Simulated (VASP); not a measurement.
# CaF3 (I4/mmm) in VASP: a series of runs

The runs below take CaF3 through single point, with PBEsol.

All numbers are computed with VASP 6.6.1; they aren't measurements. Logs are shortened: lines on timing, memory, paths and dates and some standing lists are left out, and cuts for length are marked.

## (1) The cell of the first run

The structure is tetragonal, space group I4/mmm (No. 139). Conventional cell: a = 3.721 Å, b = 3.721 Å, c = 6.314 Å, α = 90.00°, β = 90.00°, γ = 90.00°. Ca (site symmetry 4/mmm) has 14 F at 2.44 to 3.16 Å within 3.2 Å. Within 3.2 Å of F (site symmetry 4/mmm) lie 8 F at 2.44 Å and 6 Ca at 2.63 to 3.16 Å. F (site symmetry -4m2) has 4 Ca at 2.44 Å and 10 F at 2.44 to 3.16 Å within 3.2 Å.

## (2) Single point, PBEsol (volume scaled by 0.94)

Contents of INCAR:

```
ALGO = Normal
EDIFF = 1E-7
ENCUT = 520
GGA = PS
ISIF = 2
ISMEAR = -1
LASPH = True
LCHARG = False
LREAL = False
LWAVE = False
NBANDS = 24
NELM = 100
PREC = Accurate
SIGMA = 0.05
```

Contents of KPOINTS:

```
k-points
0
Gamma
  10 10 10
```

Contents of POSCAR:

```
CaF3
1.0
   -1.8606327120      1.8606327120      3.1568954996
    1.8606327120     -1.8606327120      3.1568954996
    1.8606327120      1.8606327120     -3.1568954996
Ca F
1 3
Direct
    0.0000000000      0.0000000000      0.0000000000
    0.5000000000      0.5000000000      0.0000000000
    0.2500000000      0.7500000000      0.5000000000
    0.7500000000      0.2500000000      0.5000000000
```

Potentials or basis: VASP PAW PBE potentials, release 64 (Ca_sv, F).

Launch:

```
$ cat potpaw_PBE.64/Ca_sv/POTCAR potpaw_PBE.64/F/POTCAR > POTCAR
$ mpirun -np 1 vasp_std > vasp.out
```

OUTCAR:

```text
EDIFF = 1E-7
   ENCUT = 520
   GGA = PS
   ISIF = 2
   ISMEAR = -1
   LASPH = True
   LREAL = False
   NELM = 100
   PREC = Accurate

 ion  position               nearest neighbor table
   1  0.000  0.000  0.000-   4 2.44   3 2.44   3 2.44   4 2.44   3 2.44   4 2.44   4 2.44   3 2.44

   2  0.500  0.500  0.000-
   3  0.250  0.750  0.500-   1 2.44   1 2.44   1 2.44   1 2.44
   4  0.750  0.250  0.500-   1 2.44   1 2.44   1 2.44   1 2.44

  LATTYP: Found a body centered tetragonal cell.
 ALAT       =     3.7212654240
 C/A-ratio  =     1.6966784897

  Lattice vectors:

 A1 = (  -1.8606327120,   1.8606327120,   3.1568954996)
 A2 = (   1.8606327120,  -1.8606327120,   3.1568954996)
 A3 = (   1.8606327120,   1.8606327120,  -3.1568954996)

Analysis of symmetry for initial positions (statically):
=====================================================================
 Subroutine PRICEL returns:
 Original cell was already a primitive cell.

 Routine SETGRP: Setting up the symmetry group for a
 body centered tetragonal supercell.

 Subroutine GETGRP returns: Found 16 space group operations
 (whereof 16 operations were pure point group operations)
 out of a pool of 16 trial point group operations.

The static configuration has the point symmetry D_4h.

Analysis of symmetry for dynamics (positions and initial velocities):
=====================================================================
 Subroutine PRICEL returns:
 Original cell was already a primitive cell.

 Routine SETGRP: Setting up the symmetry group for a
 body centered tetragonal supercell.

 Subroutine GETGRP returns: Found 16 space group operations
 (whereof 16 operations were pure point group operations)
 out of a pool of 16 trial point group operations.

The dynamic configuration has the point symmetry D_4h.

 Subroutine INISYM returns: Found 16 space group operations
 (whereof 16 operations are pure point group operations),
 and found     1 'primitive' translations

----------------------------------------------------------------------------------------

                                     Primitive cell

  volume of cell :      43.7161

  direct lattice vectors                    reciprocal lattice vectors
    -1.860632712  1.860632712  3.156895500     0.000000000  0.268725792  0.158383450
     1.860632712 -1.860632712  3.156895500     0.268725792  0.000000000  0.158383450
     1.860632712  1.860632712 -3.156895500     0.268725792  0.268725792  0.000000000

  length of vectors
     4.109732032  4.109732032  4.109732032     0.311927666  0.311927666  0.380035660

  position of ions in fractional coordinates (direct lattice)
     0.000000000  0.000000000  0.000000000
     0.500000000  0.500000000  0.000000000
     0.250000000  0.750000000  0.500000000
     0.750000000  0.250000000  0.500000000

  ion indices of the primitive-cell ions
   primitive index   ion index
                 1           1
                 2           2
                 3           3
                 4           4

----------------------------------------------------------------------------------------

 KPOINTS: k-points

Automatic generation of k-mesh.
 Grid dimensions read from file:
 generate k-points for:   10   10   10

 Generating k-lattice:

  Cartesian coordinates                     Fractional coordinates (reciprocal lattice)
     0.000000000  0.026872579  0.015838345     0.100000000 -0.000000000  0.000000000
     0.026872579  0.000000000  0.015838345    -0.000000000  0.100000000  0.000000000
     0.026872579  0.026872579  0.000000000     0.000000000  0.000000000  0.100000000

  Length of vectors
     0.031192767  0.031192767  0.038003566

  Shift w.r.t. Gamma in fractional coordinates (k-lattice)
     0.000000000  0.000000000  0.000000000

 Subroutine IBZKPT returns following result:
 ===========================================

 Found    102 irreducible k-points:

 Following reciprocal coordinates:
            Coordinates               Weight
  0.000000  0.000000  0.000000      1.000000
  0.100000  0.000000 -0.000000      8.000000
  0.200000  0.000000 -0.000000      8.000000
  0.300000  0.000000  0.000000      8.000000
  0.400000  0.000000 -0.000000      8.000000
  0.500000  0.000000  0.000000      4.000000
[... 16 lines left out ...]
  0.300000  0.300000  0.000000      8.000000
  0.400000  0.300000 -0.000000     16.000000
 [... further k-points ...]
   k-points           NKPTS =    102   k-points in BZ     NKDIM =    102   number of bands    NBANDS=     24
   number of dos      NEDOS =    301   number of ions     NIONS =      4
   total plane-waves  NPLWV =  32768
   dimension x,y,z NGX =    32 NGY =   32 NGZ =   32
   dimension x,y,z NGXF=    64 NGYF=   64 NGZF=   64
   ions per type =               1   3
   NGX,Y,Z   is equivalent  to a cutoff of  12.94, 12.94, 12.94 a.u.
   NGXF,Y,Z  is equivalent  to a cutoff of  25.89, 25.89, 25.89 a.u.
 SYSTEM =  unknown system
[... 36 lines left out ...]
   AEXX    =    0.0000 exact exchange contribution
   IVDW    =     0    specifies the selected vdW correction
   LEPSILON=     F    determine dielectric tensor
   LRPA    =     F    only Hartree local field effects (RPA)
 non-spin polarized calculation
  energy-cutoff  :      520.00
  volume of cell :       43.72
 maximum number of plane-waves:      1192
   NGX = 15   NGY = 15   NGZ = 15

 number of electron      31.0000019 magnetization

 Free energy of the ion-electron system (eV)
  ---------------------------------------------------
  ext. energy  EPLUGINS =         0.00000000
  ---------------------------------------------------
  free energy    TOTEN  =       -18.72139204 eV

  energy without entropy =      -18.63927490  energy(sigma->0) =      -18.68033347

 E-fermi :  -0.2581     XC(G=0): -11.0657

 val. band max:       -0.2584810269   @ k =   0.4000   0.2000  -0.0000
 cond. band min:      -0.2572044557   @ k =  -0.3000   0.4000   0.1000
 fundamental gap:      0.0012765712
 Fermi energy:        -0.2581450716

 k-point     1 :       0.0000    0.0000    0.0000
  band No.  band energies     occupation
      1     -36.4886      2.00000
      2     -21.1581      2.00000
      3     -19.7155      2.00000
      4     -19.4129      2.00000
      5     -17.5203      2.00000
      6     -17.5090      2.00000
[... 16 lines left out ...]
     23      17.4174      0.00000
     24      19.5123      0.00000

 k-point     2 :       0.1000    0.0000   -0.0000
  band No.  band energies     occupation
      1     -36.4860      2.00000
      2     -21.1492      2.00000
      3     -19.7389      2.00000
      4     -19.4446      2.00000
      5     -17.5162      2.00000
      6     -17.5092      2.00000
[... 16 lines left out ...]
     23      17.2980      0.00000
     24      19.1265      0.00000

 k-point     3 :       0.2000    0.0000   -0.0000
  band No.  band energies     occupation
      1     -36.4793      2.00000
      2     -21.1159      2.00000
      3     -19.8141      2.00000
      4     -19.5274      2.00000
      5     -17.5165      2.00000
      6     -17.5098      2.00000
[... 16 lines left out ...]
     23      16.9605      0.00000
     24      18.1828      0.00000

 k-point     4 :       0.3000    0.0000    0.0000
  band No.  band energies     occupation
      1     -36.4710      2.00000
      2     -21.0496      2.00000
      3     -19.9397      2.00000
      4     -19.6312      2.00000
      5     -17.5183      2.00000
      6     -17.5104      2.00000
[... 16 lines left out ...]
     23      16.2700      0.00000
     24      17.2270      0.00000

 k-point     5 :       0.4000    0.0000   -0.0000
  band No.  band energies     occupation
      1     -36.4643      2.00000
      2     -20.9637      2.00000
      3     -20.0797      2.00000
      4     -19.7147      2.00000
      5     -17.5205      2.00000
      6     -17.5109      2.00000
[... 451 lines left out ...]
 k-point    22 :      -0.2000    0.2000    0.0000
  band No.  band energies     occupation
      1     -36.4743      2.00000
      2     -21.0877      2.00000
      3     -19.8519      2.00000
      4     -19.5360      2.00000
      5     -17.5633      2.00000
      6     -17.5344      2.00000
[... 16 lines left out ...]
     23      17.5646      0.00000
     24      17.7559      0.00000

 k-point    23 :       0.3000    0.3000    0.0000
  band No.  band energies     occupation
      1     -36.4564      2.00000
      2     -20.7224      2.00000
      3     -20.2139      2.00000
      4     -19.9326      2.00000
      5     -17.5417      2.00000
      6     -17.3559      2.00000
[... 16 lines left out ...]
     23      15.9658      0.00000
     24      16.6129      0.00000

 k-point    24 :       0.4000    0.3000   -0.0000
  band No.  band energies     occupation
      1     -36.4529      2.00000
      2     -20.5808      2.00000
      3     -20.3192      2.00000
      4     -19.9881      2.00000
      5     -17.5678      2.00000
      6     -17.3722      2.00000
[... 16 lines left out ...]
     23      15.3850      0.00000
     24      16.5673      0.00000

 [... further k-points ...]
[... 5 lines left out ...]
  --------------------------------------------------------------------------------------
  -------------------------------------------------------------------------------------
  Total        0.4354362      0.4354362      0.2213820      0.0000000      0.0000000      0.0000000
  in kB       15.9585567     15.9585567      8.1135587      0.0000000      0.0000000      0.0000000
  external PRESSURE =      13.3435574 kB  Pullay stress =       0.0000000 kB

 VOLUME and BASIS-vectors are now :
 -----------------------------------------------------------------------------
  energy-cutoff  :      520.00
  volume of cell :       43.72
      direct lattice vectors                 reciprocal lattice vectors
    -1.860632712  1.860632712  3.156895500     0.000000000  0.268725792  0.158383450
     1.860632712 -1.860632712  3.156895500     0.268725792  0.000000000  0.158383450
     1.860632712  1.860632712 -3.156895500     0.268725792  0.268725792  0.000000000

 POSITION                                       TOTAL-FORCE (eV/Angst)
 -----------------------------------------------------------------------------------
      0.00000      0.00000      0.00000        -0.000000      0.000000     -0.000000
      0.00000      0.00000      3.15690        -0.000000      0.000000     -0.000000
      1.86063      0.00000      1.57845         0.000000      0.000000      0.000000
      0.00000      1.86063      1.57845        -0.000000     -0.000000      0.000000
 -----------------------------------------------------------------------------------
    total drift:                               -0.000000     -0.000000      0.000000

  FREE ENERGIE OF THE ION-ELECTRON SYSTEM (eV)
  ---------------------------------------------------
  free  energy   TOTEN  =       -18.7213920431 eV

  energy  without entropy=      -18.6392749035  energy(sigma->0) =      -18.68033347
```

Run time: 39 s. Hardware: 1 thread of Intel Xeon 6975P-C (Granite Rapids), shared host; peak memory 0.23 GiB.

What came out:

| Quantity | Value |
| --- | --- |
| Free energy | -18.7214 eV |
| Pressure | 1.3 GPa |

Caveat: the cell differs from its parent crystal (volume scaled by 0.94); the PAW data sets were made with another functional, which shifts forces and pressure a little; an odd number of electrons without spin polarisation forces a metal; a magnetic or distorted state may lie lower.

## (3) Single point, PBEsol (volume scaled by 0.96)

Contents of INCAR:

```
SYSTEM = CaF3
PREC     = Accurate       ! precision mode
ENCUT    = 520            ! plane-wave cutoff, eV
EDIFF    = 1E-7           ! SCF threshold, eV
ISMEAR   = -1             ! smearing method
SIGMA    = 0.05           ! smearing width, eV
LREAL    = .FALSE.        ! projectors in reciprocal space
LASPH    = .TRUE.         ! aspherical terms in the spheres
NELM     = 60             ! most SCF steps
ALGO     = Normal         ! electronic algorithm
ISIF     = 2              ! what is computed and relaxed
LWAVE    = .FALSE.        ! write WAVECAR
LCHARG   = .TRUE.         ! write CHGCAR
GGA      = PS             ! functional
LELF     = .TRUE.         ! ELF
LVHAR    = .TRUE.       
NBANDS   = 24             ! bands
```

Contents of KPOINTS:

```
Automatic mesh
0
G
  10 10 10
  0 0 0
```

Contents of POSCAR:

```
CaF3
1.0
   -1.8737361910      1.8737361910      3.1791278905
    1.8737361910     -1.8737361910      3.1791278905
    1.8737361910      1.8737361910     -3.1791278905
Ca F
1 3
Direct
    0.0000000000      0.0000000000      0.0000000000
    0.5000000000      0.5000000000      0.0000000000
    0.2500000000      0.7500000000      0.5000000000
    0.7500000000      0.2500000000      0.5000000000
```

Potentials or basis: VASP PAW PBE potentials, release 64 (Ca_sv, F).

Launch:

```
$ cat potpaw_PBE.64/Ca_sv/POTCAR potpaw_PBE.64/F/POTCAR > POTCAR
$ mpirun -np 1 vasp_std > vasp.out
```

Wall time 42 s (1 thread of Intel Xeon 6975P-C (Granite Rapids), shared host); peak memory 0.23 GiB.

The run converged. Its results:

```yaml
Free_energy: -18.7266 eV
Pressure: -0.5 GPa
```

Stress tensor (GPa, compression positive):
```
-0.22  0.00  0.00
 0.00 -0.22  0.00
 0.00  0.00 -1.15
```

Levels at points of the mesh, in eV from the Fermi level:
```
           k point  band 13  band 14  band 15  band 16  band 17  band 18  band 19  band 20
(0.00, 0.00, 0.00)    -1.70    -0.04     0.02     0.02     8.11     8.98     9.04     9.64
(0.50, 0.00, 0.00)    -1.21    -0.46    -0.32    -0.02     9.12     9.56     9.82    10.17
(0.50, 0.50, 0.00)    -0.30    -0.17    -0.05     0.14     8.93     9.06     9.63    10.27
(0.50, 0.50, 0.50)    -0.50    -0.50    -0.30    -0.30     7.99     8.53     9.39     9.81
```

Caveat: the cell differs from its parent crystal (volume scaled by 0.96); the PAW data sets were made with another functional, which shifts forces and pressure a little; an odd number of electrons without spin polarisation forces a metal; a magnetic or distorted state may lie lower.

## (4) Single point, PBEsol (volume scaled by 0.98)

Contents of INCAR:

```
PREC = Accurate ; ENCUT = 520
EDIFF = 1E-6 ; ISMEAR = -1
SIGMA = 0.05 ; LREAL = False
LASPH = True ; NELM = 100
ALGO = Normal ; ISIF = 2
LWAVE = False ; LCHARG = True
GGA = PS ; LELF = True
LVHAR = True ; NBANDS = 24
```

Contents of KPOINTS:

```
regular mesh
0
Gamma
  10 10 10
```

Contents of POSCAR:

```
CaF3
1.0
   -1.8866589179      1.8866589179      3.2010536033
    1.8866589179     -1.8866589179      3.2010536033
    1.8866589179      1.8866589179     -3.2010536033
Ca F
1 3
Direct
    0.0000000000      0.0000000000      0.0000000000
    0.5000000000      0.5000000000      0.0000000000
    0.2500000000      0.7500000000      0.5000000000
    0.7500000000      0.2500000000      0.5000000000
```

Launch:

```
$ cat potpaw_PBE.64/Ca_sv/POTCAR potpaw_PBE.64/F/POTCAR > POTCAR
$ mpirun -np 1 vasp_std > vasp.out
```

It took 40 s on 1 thread of Intel Xeon 6975P-C (Granite Rapids), shared host; peak memory 0.23 GiB.

It converged, with:

| Property | Result |
| --- | --- |
| Free energy | -18.7215 eV |
| Pressure | -2.2 GPa |

Stress tensor (GPa, compression positive):
```
-1.85  0.00  0.00
 0.00 -1.85  0.00
 0.00  0.00 -2.88
```

Levels at points of the mesh, in eV from the Fermi level:
```
           k point  band 14  band 15  band 16  band 17  band 18  band 19
(0.00, 0.00, 0.00)    -0.04     0.01     0.01     8.05     8.86     8.91
(0.50, 0.00, 0.00)    -0.44    -0.31    -0.02     9.03     9.46     9.71
(0.50, 0.50, 0.00)    -0.16    -0.05     0.13     8.84     8.96     9.54
(0.50, 0.50, 0.50)    -0.48    -0.29    -0.29     7.93     8.46     9.31
```

Caveat: the cell differs from its parent crystal (volume scaled by 0.98); the PAW data sets were made with another functional, which shifts forces and pressure a little; an odd number of electrons without spin polarisation forces a metal; a magnetic or distorted state may lie lower.

## (5) Single point, PBEsol

This run uses another cell than the first one, of 11.63 Å³/atom, 1.064 times its volume.

Contents of INCAR:

```
SYSTEM = CaF3
  ALGO = Normal
  EDIFF = 1E-6
  ENCUT = 520
  GGA = PS
  ISIF = 2
  ISMEAR = -1
  LASPH = .TRUE.
  LCHARG = .FALSE.
  LREAL = .FALSE.
  LWAVE = .FALSE.
  NBANDS = 24
  NELM = 100
  PREC = Accurate
  SIGMA = 0.05
```

Contents of KPOINTS:

```
k-points
0
G
  10 10 10
  0 0 0
```

Contents of POSCAR:

```
CaF3
1.0
   -1.8994070000      1.8994070000      3.2226830000
    1.8994070000     -1.8994070000      3.2226830000
    1.8994070000      1.8994070000     -3.2226830000
Ca F
1 3
Direct
    0.0000000000      0.0000000000      0.0000000000
    0.5000000000      0.5000000000      0.0000000000
    0.2500000000      0.7500000000      0.5000000000
    0.7500000000      0.2500000000      0.5000000000
```

Launch:

```
$ cat potpaw_PBE.64/Ca_sv/POTCAR potpaw_PBE.64/F/POTCAR > POTCAR
$ mpirun -np 1 vasp_std > vasp.out
```

Run time: 44 s. Hardware: 1 thread of Intel Xeon 6975P-C (Granite Rapids), shared host; peak memory 0.23 GiB.

The run converged. Its results:

| Quantity | Value |
| --- | --- |
| Free energy | -18.7073 eV |
| Pressure | -3.7 GPa |

Stress tensor (GPa, compression positive):
```
-3.29  0.00  0.00
 0.00 -3.29  0.00
 0.00  0.00 -4.43
```

Levels at points of the mesh, in eV from the Fermi level:
| k point | band 13 | band 14 | band 15 | band 16 | band 17 | band 18 | band 19 | band 20 |
| --- | --- | --- | --- | --- | --- | --- | --- | --- |
| (0.00, 0.00, 0.00) | -1.60 | -0.05 | 0.01 | 0.01 | 7.99 | 8.69 | 8.85 | 9.42 |
| (0.50, 0.00, 0.00) | -1.15 | -0.42 | -0.30 | -0.02 | 8.94 | 9.36 | 9.61 | 9.93 |
| (0.50, 0.50, 0.00) | -0.28 | -0.16 | -0.06 | 0.13 | 8.76 | 8.87 | 9.44 | 10.04 |
| (0.50, 0.50, 0.50) | -0.47 | -0.47 | -0.28 | -0.28 | 7.87 | 8.39 | 9.23 | 9.62 |

Caveat: the PAW data sets were made with another functional, which shifts forces and pressure a little; an odd number of electrons without spin polarisation forces a metal; a magnetic or distorted state may lie lower.

## (6) The runs side by side

```tsv
cell	gap on the mesh (eV)	pressure (GPa)
a = 4.110 Å, angles 126.2, 126.2, 79.6°, 4 atoms	none	1.3
a = 4.139 Å, angles 126.2, 126.2, 79.6°, 4 atoms	none	-0.5
a = 4.167 Å, angles 126.2, 126.2, 79.6°, 4 atoms	none	-2.2
a = 4.195 Å, angles 126.2, 126.2, 79.6°, 4 atoms	none	-3.7
```

Alike in all rows: task single point; level PBEsol; potentials or basis VASP PAW PBE potentials, release 64 (Ca_sv, F); no spin polarisation; k mesh 10 × 10 × 10; cutoff (eV) 520; smearing fermi-dirac 0.05 eV.

Caveats: the PAW data sets were made with another functional, which shifts forces and pressure a little; an odd number of electrons without spin polarisation forces a metal; a magnetic or distorted state may lie lower.

Total energies depend on the potentials used, so only differences within one code and one set of settings carry meaning.
